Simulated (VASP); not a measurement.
Sc2Al, 6 atoms in the cell. The structure is hexagonal, space group P6_3/mmc (No. 194). Conventional cell: a = 4.888 Å, b = 4.888 Å, c = 6.163 Å, α = 90.00°, β = 90.00°, γ = 120.00°. Sc (site symmetry -3m) has 8 Sc at 3.08 to 3.22 Å and 6 Al at 3.22 Å within 4.1 Å. Sc (site symmetry -6m2) has 5 Al at 2.82 to 3.08 Å and 6 Sc at 3.22 Å within 3.7 Å. Within 3.7 Å of Al (site symmetry -6m2) lie 11 Sc at 2.82 to 3.22 Å. 

```yaml
Program: VASP 6.6.1
Task: single point
Functional: r2SCAN
Potentials_or_basis: VASP PAW PBE potentials, release 64 (Sc_sv, Al)
Cutoff: 520 eV
k_mesh: 12 × 12 × 6
Occupations: gaussian, width 0.1 eV
Spin: no spin polarisation
Dipole_correction: no
Further_INCAR_settings: ALGO = Normal; EDIFF = 1e-07; NBANDS = 34
```

Potentials or basis: VASP PAW PBE potentials, release 64 (Sc_sv, Al).

Launch:

```bash
$ cat potpaw_PBE.64/Sc_sv/POTCAR potpaw_PBE.64/Al/POTCAR > POTCAR
$ cp INCAR.step1 INCAR
$ mpirun -np 1 vasp_std > vasp.out
$ cp INCAR.step2 INCAR
$ mpirun -np 1 vasp_std > vasp.out
```

Hardware: 1 thread of Intel Xeon 8259CL, on a shared host.

Problem. How long does it take, and how much memory?

Solution. It took 30 min on 1 thread of Intel Xeon 8259CL, with other jobs on the host, peak memory 0.39 GiB. Counts: k points 76.
